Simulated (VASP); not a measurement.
# Sr2CrGeO6 (Fm-3m) in VASP: density of states with PBE

Aim: the density of states of Sr2CrGeO6 with PBE.

Everything below comes from runs of VASP 6.6.1. Logs are shortened: lines on timing, memory, paths and dates and some standing lists are left out, and cuts for length are marked.

### Step 1. The cell of the first run

The structure is cubic, space group Fm-3m (No. 225). The conventional cell has a = 7.879 Å, b = 7.879 Å, c = 7.879 Å, α = 90.00°, β = 90.00°, γ = 90.00°. Within 2.4 Å of Cr (site symmetry m-3m) lie 6 O at 1.77 Å. Ge (site symmetry m-3m) has 6 O at 2.17 Å within 2.9 Å. O (site symmetry 4mm) has 1 Cr at 1.77 Å and 1 Ge at 2.17 Å within 2.4 Å. Sr (site symmetry -43m) has 12 O at 2.79 Å and 4 Cr at 3.41 Å and 4 Ge at 3.41 Å within 3.7 Å.

### Step 2. Density of states, PBE

Contents of POSCAR:

```
Sr2CrGeO6
1.0
    0.0000000000      3.9395853100      3.9395853100
    3.9395853100      0.0000000000      3.9395853100
    3.9395853100      3.9395853100      0.0000000000
Cr Ge O Sr
1 1 6 2
Direct
    0.5000000000      0.5000000000      0.5000000000
    0.0000000000      0.0000000000      0.0000000000
    0.7250000000      0.2750000000      0.2750000000
    0.2750000000      0.7250000000      0.2750000000
    0.2750000000      0.7250000000      0.7250000000
    0.7250000000      0.2750000000      0.7250000000
    0.2750000000      0.2750000000      0.7250000000
    0.7250000000      0.7250000000      0.2750000000
    0.2500000000      0.2500000000      0.2500000000
    0.7500000000      0.7500000000      0.7500000000
```

Contents of INCAR.step1:

```
SYSTEM = Sr2CrGeO6
PREC     = Accurate       ! precision mode
ENCUT    = 520            ! plane-wave cutoff, eV
EDIFF    = 1E-7           ! SCF threshold, eV
ISMEAR   = 0              ! smearing method
SIGMA    = 0.0171         ! smearing width, eV
LREAL    = .FALSE.        ! projectors in reciprocal space
LASPH    = .TRUE.         ! aspherical terms in the spheres
NELM     = 100            ! most SCF steps
ALGO     = Normal         ! electronic algorithm
ISIF     = 2              ! what is computed and relaxed
LWAVE    = .FALSE.        ! write WAVECAR
LCHARG   = .TRUE.         ! write CHGCAR
LMAXMIX  = 4              ! l up to which the mixer works
GGA      = PE             ! functional
NBANDS   = 52             ! bands
```

Contents of KPOINTS.step1:

```
Automatic mesh
0
G
  5 5 5
  0 0 0
```

Contents of INCAR.step2:

```
SYSTEM = Sr2CrGeO6
PREC     = Accurate       ! precision mode
ENCUT    = 520            ! plane-wave cutoff, eV
EDIFF    = 1E-7           ! SCF threshold, eV
ISMEAR   = -5             ! smearing method
SIGMA    = 0.0171         ! smearing width, eV
LREAL    = .FALSE.        ! projectors in reciprocal space
LASPH    = .TRUE.         ! aspherical terms in the spheres
NELM     = 100            ! most SCF steps
ALGO     = Normal         ! electronic algorithm
ISIF     = 2              ! what is computed and relaxed
LWAVE    = .FALSE.        ! write WAVECAR
LCHARG   = .FALSE.        ! write CHGCAR
LMAXMIX  = 4              ! l up to which the mixer works
GGA      = PE             ! functional
LORBIT   = 11             ! projections on sites
NEDOS    = 1001           ! points of the DOS
ICHARG   = 11             ! starting density
```

Contents of KPOINTS.step2:

```
Automatic mesh
0
G
  8 8 8
  0 0 0
```

Potentials or basis: VASP PAW PBE potentials, release 64 (Cr_pv, Ge_d, O, Sr_sv).

Command:

```bash
$ cat potpaw_PBE.64/Cr_pv/POTCAR potpaw_PBE.64/Ge_d/POTCAR potpaw_PBE.64/O/POTCAR potpaw_PBE.64/Sr_sv/POTCAR > POTCAR
$ cp INCAR.step1 INCAR
$ cp KPOINTS.step1 KPOINTS
$ mpirun -np 1 vasp_std > vasp.out
$ cp INCAR.step2 INCAR
$ cp KPOINTS.step2 KPOINTS
$ mpirun -np 1 vasp_std > vasp.out
```

OUTCAR:

```text
SYSTEM = Sr2CrGeO6
   PREC = Accurate
   ENCUT = 520
   EDIFF = 1E-7
   ISMEAR = -5
   LREAL = .FALSE.
   LASPH = .TRUE.
   NELM = 100
   ISIF = 2
   GGA = PE
   LORBIT = 11
   ICHARG = 11

 ion  position               nearest neighbor table
   1  0.500  0.500  0.500-   3 1.77   4 1.77   5 1.77   6 1.77   7 1.77   8 1.77   9 3.41   9 3.41
                             9 3.41   9 3.41  10 3.41  10 3.41  10 3.41  10 3.41
   2  0.000  0.000  0.000-   3 2.17   4 2.17   5 2.17   6 2.17   7 2.17   8 2.17  10 3.41  10 3.41
                            10 3.41   9 3.41  10 3.41   9 3.41   9 3.41   9 3.41
   3  0.725  0.275  0.275-   1 1.77   2 2.17   9 2.79   9 2.79  10 2.79  10 2.79
   4  0.275  0.725  0.275-   1 1.77   2 2.17   9 2.79   9 2.79  10 2.79  10 2.79
   5  0.275  0.725  0.725-   1 1.77   2 2.17   9 2.79   9 2.79  10 2.79  10 2.79
   6  0.725  0.275  0.725-   1 1.77   2 2.17   9 2.79   9 2.79  10 2.79  10 2.79
   7  0.275  0.275  0.725-   1 1.77   2 2.17   9 2.79   9 2.79  10 2.79  10 2.79
   8  0.725  0.725  0.275-   1 1.77   2 2.17   9 2.79   9 2.79  10 2.79  10 2.79
   9  0.250  0.250  0.250-   3 2.79   4 2.79   7 2.79   5 2.79   6 2.79   7 2.79   4 2.79   5 2.79
                             8 2.79   3 2.79   6 2.79   8 2.79   1 3.41   2 3.41   2 3.41   1 3.41
  10  0.750  0.750  0.750-   4 2.79   5 2.79   7 2.79   3 2.79   6 2.79   7 2.79   3 2.79   4 2.79
                             8 2.79   5 2.79   6 2.79   8 2.79   1 3.41   2 3.41   1 3.41   1 3.41

  LATTYP: Found a face centered cubic cell.
 ALAT       =     7.8791706200

  Lattice vectors:

 A1 = (   0.0000000000,   3.9395853100,   3.9395853100)
 A2 = (   3.9395853100,   0.0000000000,   3.9395853100)
 A3 = (   3.9395853100,   3.9395853100,   0.0000000000)

Analysis of symmetry for initial positions (statically):
=====================================================================
 Subroutine PRICEL returns:
 Original cell was already a primitive cell.

 Routine SETGRP: Setting up the symmetry group for a
 face centered cubic supercell.

 Subroutine GETGRP returns: Found 48 space group operations
 (whereof 48 operations were pure point group operations)
 out of a pool of 48 trial point group operations.

The static configuration has the point symmetry O_h .

Analysis of symmetry for dynamics (positions and initial velocities):
=====================================================================
 Subroutine PRICEL returns:
 Original cell was already a primitive cell.

 Routine SETGRP: Setting up the symmetry group for a
 face centered cubic supercell.

 Subroutine GETGRP returns: Found 48 space group operations
 (whereof 48 operations were pure point group operations)
 out of a pool of 48 trial point group operations.

The dynamic configuration has the point symmetry O_h .

 Subroutine INISYM returns: Found 48 space group operations
 (whereof 48 operations are pure point group operations),
 and found     1 'primitive' translations

----------------------------------------------------------------------------------------

                                     Primitive cell

  volume of cell :     122.2873

  direct lattice vectors                    reciprocal lattice vectors
     0.000000000  3.939585310  3.939585310    -0.126916911  0.126916911  0.126916911
     3.939585310  0.000000000  3.939585310     0.126916911 -0.126916911  0.126916911
     3.939585310  3.939585310  0.000000000     0.126916911  0.126916911 -0.126916911

  length of vectors
     5.571414976  5.571414976  5.571414976     0.219826539  0.219826539  0.219826539

  position of ions in fractional coordinates (direct lattice)
     0.500000000  0.500000000  0.500000000
     0.000000000  0.000000000  0.000000000
     0.725000000  0.275000000  0.275000000
     0.275000000  0.725000000  0.275000000
     0.275000000  0.725000000  0.725000000
     0.725000000  0.275000000  0.725000000
     0.275000000  0.275000000  0.725000000
     0.725000000  0.725000000  0.275000000
     0.250000000  0.250000000  0.250000000
     0.750000000  0.750000000  0.750000000

  ion indices of the primitive-cell ions
   primitive index   ion index
                 1           1
                 2           2
                 3           3
                 4           4
[... 30 lines left out ...]
 Subroutine IBZKPT returns following result:
 ===========================================

 Found     29 irreducible k-points:

 Following reciprocal coordinates:
            Coordinates               Weight
  0.000000  0.000000  0.000000      1.000000
  0.125000  0.000000  0.000000      8.000000
  0.250000  0.000000  0.000000      8.000000
  0.375000  0.000000  0.000000      8.000000
  0.500000  0.000000  0.000000      4.000000
  0.125000  0.125000  0.000000      6.000000
[... 16 lines left out ...]
  0.500000  0.250000  0.125000     48.000000
 -0.375000  0.250000  0.125000     24.000000
 [... further k-points ...]
   k-points           NKPTS =     29   k-points in BZ     NKDIM =     29   number of bands    NBANDS=     49
   number of dos      NEDOS =   1001   number of ions     NIONS =     10
   total plane-waves  NPLWV =  74088
   dimension x,y,z NGX =    42 NGY =   42 NGZ =   42
   dimension x,y,z NGXF=    84 NGYF=   84 NGZF=   84
   ions per type =               1   1   6   2
   NGX,Y,Z   is equivalent  to a cutoff of  12.53, 12.53, 12.53 a.u.
   NGXF,Y,Z  is equivalent  to a cutoff of  25.06, 25.06, 25.06 a.u.
 SYSTEM =  Sr2CrGeO6
   PREC   = accura    normal or accurate (medium, high low for compatibility)
   ISTART =      0    job   : 0-new  1-cont  2-samecut
   ICHARG =     11    charge: 1-file 2-atom 10-const
   ISPIN  =      1    spin polarized calculation?
   LNONCOLLINEAR =      F non collinear calculations
   LSORBIT =      F    spin-orbit coupling
   LASPH  =      T    aspherical Exc in radial PAW
   ENCUT  =  520.0 eV  38.22 Ry    6.18 a.u.  10.36 10.36 10.36*2*pi/ulx,y,z
   NELM   =    100;   NELMIN=  2; NELMDL=  0     # of ELM steps
   EDIFF  = 0.1E-06   stopping-criterion for ELM
   LREAL  =      F    real-space projection
   EDIFFG = 0.1E-05   stopping-criterion for IOM
   NSW    =      0    number of steps for IOM
   IBRION =     -1    ionic relax: 0-MD 1-quasi-New 2-CG
   NFREE  =      0    steps in history (QN), initial steepest desc. (CG)
   ISIF   =      2    stress and relaxation
   ISYM   =      2    0-nonsym 1-usesym 2-fastsym
   POTIM  = 0.5000    time-step for ionic-motion
   TEBEG  =    0.0;   TEEND  =   0.0 temperature during run
   PSTRESS=    0.0 pullay stress
   NELECT =      82.0000    total number of electrons
   NUPDOWN=      -1.0000    fix difference up-down
   EMIN   =  10.00;   EMAX   =-10.00  energy-range for DOS
   EFERMI =   0.00;   METHOD = LEGACY
   ISMEAR =    -5;   SIGMA  =   0.02  broadening in eV -4-tet -1-fermi 0-gaus
   EFERMI_NEDOS =   21; number of points for ismear=-14 and -15
   IALGO  =     38    algorithm
   IMIX   =      4    mixing-type and parameters
     AMIX     =   0.40;   BMIX     =  1.00
     AMIX_MAG =   1.60;   BMIX_MAG =  1.00
  volume/ion in A,a.u.               =      12.23        82.52
  Fermi-wavevector in a.u.,A,eV,Ry     =   1.432910  2.707807 27.935908  2.053231
  Thomas-Fermi vector in A             =   2.552486
   LORBIT       =     11    0 simple, 1 ext, 2 COOP (PROOUT), +10 PAW based schemes
   GGA     = PE    functional components
   LHFCALC =     F    Hartree Fock is set to
   AEXX    =    0.0000 exact exchange contribution
   IVDW    =     0    specifies the selected vdW correction
   LEPSILON=     F    determine dielectric tensor
   LRPA    =     F    only Hartree local field effects (RPA)
 non-spin polarized calculation
 Fermi weights with tetrahedron method with Bloechl corrections
  energy-cutoff  :      520.00
  volume of cell :      122.29
 maximum number of plane-waves:      3327
 NGX is ok and might be reduce to    42

 number of electron      82.0000044 magnetization

 Free energy of the ion-electron system (eV)
  ---------------------------------------------------
  ext. energy  EPLUGINS =         0.00000000
  ---------------------------------------------------
  free energy    TOTEN  =       -66.51600827 eV

  energy without entropy =      -66.51600827  energy(sigma->0) =      -66.51600827

 E-fermi :   5.1928     XC(G=0): -11.1431

 val. band max:        5.1862915454   @ k =   0.3750   0.2500   0.1250
 cond. band min:       5.1784799104   @ k =  -0.3750   0.3750   0.0000
 fundamental gap:     -0.0078116350
 Fermi energy:         5.1928106694

 k-point     1 :       0.0000    0.0000    0.0000
  band No.  band energies     occupation
      1     -40.0437      2.00000
      2     -40.0437      2.00000
      3     -40.0437      2.00000
      4     -29.3210      2.00000
      5     -29.2678      2.00000
      6     -19.7763      2.00000
[... 1237 lines left out ...]
     48      10.6426      0.00000
     49      10.9836      0.00000

 [... further k-points ...]

------------------------ aborting loop because EDIFF is reached ----------------------------------------

  FORCE on cell =-STRESS in cart. coord.  units (eV):
  Direction    XX          YY          ZZ          XY          YZ          ZX
  --------------------------------------------------------------------------------------
  -------------------------------------------------------------------------------------
  Total        6.8138216      6.8138216      6.8138216      0.0000000      0.0000000     -0.0000000
  in kB       89.2729358     89.2729358     89.2729358      0.0000000      0.0000000     -0.0000000
  external PRESSURE =      89.2729358 kB  Pullay stress =       0.0000000 kB

 VOLUME and BASIS-vectors are now :
 -----------------------------------------------------------------------------
  energy-cutoff  :      520.00
  volume of cell :      122.29
      direct lattice vectors                 reciprocal lattice vectors
     0.000000000  3.939585310  3.939585310    -0.126916911  0.126916911  0.126916911
     3.939585310  0.000000000  3.939585310     0.126916911 -0.126916911  0.126916911
     3.939585310  3.939585310  0.000000000     0.126916911  0.126916911 -0.126916911

 POSITION                                       TOTAL-FORCE (eV/Angst)
 -----------------------------------------------------------------------------------
      3.93959      3.93959      3.93959         0.000000     -0.000000      0.000000
      0.00000      0.00000      0.00000         0.000000     -0.000000      0.000000
      2.16677      3.93959      3.93959        -3.569222     -0.000000      0.000000
      3.93959      2.16677      3.93959         0.000000     -3.569222      0.000000
      5.71240      3.93959      3.93959         3.569222     -0.000000      0.000000
      3.93959      5.71240      3.93959         0.000000      3.569222      0.000000
      3.93959      3.93959      2.16677         0.000000     -0.000000     -3.569222
      3.93959      3.93959      5.71240         0.000000     -0.000000      3.569222
      1.96979      1.96979      1.96979         0.000000     -0.000000     -0.000000
      5.90938      5.90938      5.90938         0.000000     -0.000000      0.000000
 -----------------------------------------------------------------------------------
    total drift:                               -0.000000      0.000000      0.000000

  FREE ENERGIE OF THE ION-ELECTRON SYSTEM (eV)
  ---------------------------------------------------
  free  energy   TOTEN  =       -66.5160082718 eV

  energy  without entropy=      -66.5160082718  energy(sigma->0) =      -66.51600827

 total charge

# of ion       s       p       d       tot
------------------------------------------
    1        0.490   6.723   4.299  11.512
    2        1.215   0.703  10.140  12.058
    3        1.579   3.442   0.000   5.021
    4        1.579   3.442   0.000   5.021
    5        1.579   3.442   0.000   5.021
    6        1.579   3.442   0.000   5.021
    7        1.579   3.442   0.000   5.021
    8        1.579   3.442   0.000   5.021
    9        1.996   5.783   0.186   7.965
   10        1.996   5.783   0.186   7.965
--------------------------------------------------
tot         15.173  39.644  14.810  69.627
```

Wall time 2.2 min (1 thread of Intel Xeon 6975P-C (Granite Rapids), shared host); peak memory 0.34 GiB.

Results:

```
Valence electrons inside the program's atomic spheres : Cr 11.51; Ge 12.06; O 5.02; Sr 7.96
```

Caveat: the run has no spin polarisation; semilocal functionals often make such compounds metallic where correlation or magnetic order opens a gap, which also shifts bond lengths; tetrahedron occupations give inexact forces and stress in metals. Spin polarisation is off, so any magnetic state and its effect on volume and gap are missing.
